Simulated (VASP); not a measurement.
# TaTe (Pm-3m) in VASP: further runs, part 2 of 2

VASP 6.6.1.

### Step 3. Vibrations by perturbation theory, PBE

File INCAR:

```
ALGO = Normal
EDIFF = 1E-8
ENCUT = 500
GGA = PE
GGA_COMPAT = False
IBRION = 8
ISIF = 2
ISMEAR = -1
LASPH = True
LCHARG = True
LREAL = False
LWAVE = False
NBANDS = 16
NELM = 120
NSW = 1
PREC = Accurate
SIGMA = 0.05
```

File KPOINTS:

```
k-points
0
Gamma
  5 5 5
```

File POSCAR:

```
TaTe
1.0
    3.6169455900      0.0000000000      0.0000000000
    0.0000000000      3.6169455900      0.0000000000
    0.0000000000      0.0000000000      3.6169455900
Ta Te
1 1
Direct
    0.0000000000      0.0000000000      0.0000000000
    0.5000000000      0.5000000000      0.5000000000
```

Potentials or basis: VASP PAW PBE potentials, release 64 (Ta_pv, Te).

Launch:

```bash
$ cat potpaw_PBE.64/Ta_pv/POTCAR potpaw_PBE.64/Te/POTCAR > POTCAR
$ mpirun -np 1 vasp_std > vasp.out
```

OUTCAR:

```text
EDIFF = 1E-8
   ENCUT = 500
   GGA = PE
   IBRION = 8
   ISIF = 2
   ISMEAR = -1
   LASPH = True
   LREAL = False
   NELM = 120
   NSW = 1
   PREC = Accurate

 ion  position               nearest neighbor table
   1  0.000  0.000  0.000-   2 3.13   2 3.13   2 3.13   2 3.13   2 3.13   2 3.13   2 3.13   2 3.13

   2  0.500  0.500  0.500-   1 3.13   1 3.13   1 3.13   1 3.13   1 3.13   1 3.13   1 3.13   1 3.13

  LATTYP: Found a simple cubic cell.
 ALAT       =     3.6169455900

  Lattice vectors:

 A1 = (   3.6169455900,   0.0000000000,   0.0000000000)
 A2 = (   0.0000000000,   3.6169455900,   0.0000000000)
 A3 = (   0.0000000000,   0.0000000000,   3.6169455900)

Analysis of symmetry for initial positions (statically):
=====================================================================
 Subroutine PRICEL returns:
 Original cell was already a primitive cell.

 Routine SETGRP: Setting up the symmetry group for a
 simple cubic supercell.

 Subroutine GETGRP returns: Found 48 space group operations
 (whereof 48 operations were pure point group operations)
 out of a pool of 48 trial point group operations.

The static configuration has the point symmetry O_h .

Analysis of symmetry for dynamics (positions and initial velocities):
=====================================================================
 Subroutine PRICEL returns:
 Original cell was already a primitive cell.

 Routine SETGRP: Setting up the symmetry group for a
 simple cubic supercell.

 Subroutine GETGRP returns: Found 48 space group operations
 (whereof 48 operations were pure point group operations)
 out of a pool of 48 trial point group operations.
[... 357 lines left out ...]
    total drift:                               -0.000000      0.000000     -0.000000

  FREE ENERGIE OF THE ION-ELECTRON SYSTEM (eV)
  ---------------------------------------------------
  free  energy   TOTEN  =       -14.1456180918 eV

  energy  without entropy=      -14.1200987813  energy(sigma->0) =      -14.13285844

[... ionic steps 2 to 3 ...]

--------------------------------------- Ionic step        4  -------------------------------------------

------------------------ aborting loop because EDIFF is reached ----------------------------------------

[... ionic steps 5 to 6 ...]

--------------------------------------- Ionic step        7  -------------------------------------------

 Free energy of the ion-electron system (eV)
  ---------------------------------------------------
  ---------------------------------------------------
  free energy    TOTEN  =        -0.04249442 eV

  energy without entropy =       -0.04249442

------------------------ aborting loop because EDIFF is reached ----------------------------------------

 INTERNAL STRAIN TENSOR  FOR ION    2  DIRECTION 1   (eV/Angst):
 -----------------------------------------------------------------------------
    -0.01412 -0.00000  0.00000
    -0.00000  0.00891 -0.00000
     0.00000 -0.00000  0.00891

 INTERNAL STRAIN TENSOR FOR ION    2 for displacements in x,y,z  (eV/Angst):
          X           Y           Z          XY          YZ          ZX
  --------------------------------------------------------------------------------
  x     0.00000     0.00000     0.00000     0.00000     0.00000     0.00000
  y     0.00000     0.00000     0.00000     0.00000     0.00000     0.00000
  z     0.00000     0.00000     0.00000     0.00000     0.00000     0.00000

 SECOND DERIVATIVES (NOT SYMMETRIZED)
 ------------------------------------
               1X          1Y          1Z          2X          2Y          2Z
  1X    -0.779797   -0.000000   -0.000000    0.779797    0.000000    0.000000
  1Y    -0.000000   -0.779797    0.000000    0.000000    0.779797   -0.000000
  1Z     0.000000   -0.000000   -0.779797   -0.000000    0.000000    0.779797
  2X     0.780810    0.000000    0.000000   -0.780810   -0.000000   -0.000000
  2Y     0.000000    0.780810   -0.000000   -0.000000   -0.780810    0.000000
  2Z     0.000000    0.000000    0.780810   -0.000000   -0.000000   -0.780810

 Eigenvectors and eigenvalues of the dynamical matrix
 ----------------------------------------------------

   1 f  =    1.596490 THz    10.031040 2PiTHz   53.253160 cm-1     6.602547 meV
             X         Y         Z           dx          dy          dz
      0.000000  0.000000  0.000000    -0.642834   -0.000000   -0.000000
      1.808473  1.808473  1.808473     0.766006    0.000000   -0.000000
[... 21 lines left out ...]
   6 f/i=    0.000510 THz     0.003207 2PiTHz    0.017023 cm-1     0.002111 meV
             X         Y         Z           dx          dy          dz
      0.000000  0.000000  0.000000    -0.016636   -0.433883    0.631057
      1.808473  1.808473  1.808473    -0.013961   -0.364116    0.529585

--------------------------------------------------------------------------------------------------------

 ELASTIC MODULI CONTR FROM IONIC RELAXATION (kBar)
 Direction    XX          YY          ZZ          XY          YZ          ZX
 --------------------------------------------------------------------------------
 XX           0.0000      0.0000      0.0000      0.0000      0.0000      0.0000
 YY           0.0000      0.0000      0.0000      0.0000      0.0000      0.0000
 ZZ           0.0000      0.0000      0.0000      0.0000      0.0000      0.0000
 XY           0.0000      0.0000      0.0000      0.0000      0.0000      0.0000
 YZ           0.0000      0.0000      0.0000      0.0000      0.0000      0.0000
 ZX           0.0000      0.0000      0.0000      0.0000      0.0000      0.0000
 --------------------------------------------------------------------------------
```

It took 98 s on 1 thread of Intel Xeon 8481C, shared host; peak memory 0.19 GiB.

What came out:

| Property | Result |
| --- | --- |
| Highest phonon frequency at Γ, LO-TO splitting left out | 53 cm⁻¹ |

Phonon frequencies in cm⁻¹ (negative: imaginary):
```csv
q point,frequencies
"(0.000, 0.000, 0.000)",0 0 0 53 53 53
```

Caveat: the cell stands under pressure or tension, which shifts response properties; spin-orbit coupling is left out, which moves the levels of the heavy elements.

### Step 4. Elastic constants, PBE

File INCAR:

```
PREC = Accurate
ENCUT = 500
EDIFF = 1E-8
ISMEAR = -1
SIGMA = 0.05
LREAL = F
LASPH = T
NELM = 120
ALGO = Normal
ISIF = 3
LWAVE = F
LCHARG = F
GGA = PE
NBANDS = 16
IBRION = 6
NFREE = 2
POTIM = 0.015
NSW = 1
GGA_COMPAT = F
```

File KPOINTS:

```
Automatic mesh
0
Gamma
  5 5 5
```

POSCAR is that of step 3.

Launch:

```bash
$ cat potpaw_PBE.64/Ta_pv/POTCAR potpaw_PBE.64/Te/POTCAR > POTCAR
$ mpirun -np 1 vasp_std > vasp.out
```

It took 4.1 min on 1 thread of Intel Xeon 8481C, shared host; peak memory 0.2 GiB.

It converged, with:

- Elastic constants C11, C12, C44: 119, 29, 40 GPa
- Voigt bulk modulus: 59 GPa
- Highest phonon frequency at Γ, LO-TO splitting left out: 53 cm⁻¹

Phonon frequencies in cm⁻¹ (negative: imaginary):
```csv
q point,frequencies
"(0.000, 0.000, 0.000)",0 0 0 53 53 53
```

Elastic tensor in Voigt notation (GPa, in the Cartesian axes of the cell as first typed):
```
119  29  29   0   0   0
 29 119  29   0   0   0
 29  29 119   0   0   0
  0   0   0  40   0   0
  0   0   0   0  40   0
  0   0   0   0   0  40
```

Clamped-ion elastic tensor (GPa):
```
119  29  29   0   0   0
 29 119  29   0   0   0
 29  29 119   0   0   0
  0   0   0  40   0   0
  0   0   0   0  40   0
  0   0   0   0   0  40
```

Pressure term: the cell is under a tension of 16.4 GPa (a pressure of −16.4 GPa), the mean of the first three numbers on the first "in kB" line of OUTCAR. By convention, VASP's IBRION = 6 tables give the curvature of the energy in logarithmic strain, while the moduli and stability follow from the slopes of stress against strain. In a stressed cell the two differ by the pressure in the nine constants of the upper-left block (C11, C12, …, C33). So 16.4 GPa was taken from those nine, and the others, such as C44, are unchanged. That makes C11 119 GPa in place of 135, and the Voigt bulk modulus 59 GPa in place of 75.

Caveat: the cell is under stress, which shifts elastic constants; spin-orbit coupling is left out, which moves the levels of the heavy elements.
